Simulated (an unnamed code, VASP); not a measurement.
**ZrBr: VASP beside the unnamed code**

```
CELL_PARAMETERS angstrom
1.76315 1.01796 9.41897
-1.76315 1.01796 9.41897
0.00000 -2.03591 9.41897
ATOMIC_POSITIONS crystal
Zr 0.20920 0.20920 0.20920
Zr 0.79080 0.79080 0.79080
Br 0.39170 0.39170 0.39170
Br 0.60830 0.60830 0.60830
```

Change from the starting cell: volume scaled by 1.02.

Alike in both runs: task single point; functional LDA; k mesh 10 × 10 × 10; occupations fermi-dirac, width 0.02 eV; no spin polarisation.

|  | VASP | unnamed code |
| --- | --- | --- |
| version | VASP 6.6.1 | unnamed code |
| potentials or method | VASP PAW LDA potentials, release 64 (Zr_sv, Br), cutoff 520 eV | all-electron LAPW, scalar-relativistic |

|  | VASP | unnamed code | unnamed code less VASP |
| --- | --- | --- | --- |
| pressure (GPa) | -4.5 | -4.6 | -0.11 |
| traceless stress, the component that is largest in VASP (GPa) | -0.24 | -0.26 | -0.023 |
| rms of the force components (eV/Å) | 0.210 | 0.213 | +0.0029 |

LDA's correlation is that of Perdew and Zunger in VASP and of Perdew and Wang (1992) in the unnamed code. Atom by atom the forces differ by 0.007 eV/Å (rms over components). The unnamed code ran all-electron here, and VASP with PAW potentials.

Run times:

- unnamed code: 205 s of wall time on 1 thread of an Arm Neoverse V1, started by `dft run input.yaml --threads 1 --pin off --max-ram 4096MiB --backend cpu --events-out ev --progress --plain --runs-dir out`.

Each run was timed once on a host shared with other jobs, which can slow it. A run may also have computed things that aren't shown. The unnamed code was a development build. These times show the scale of the cost.
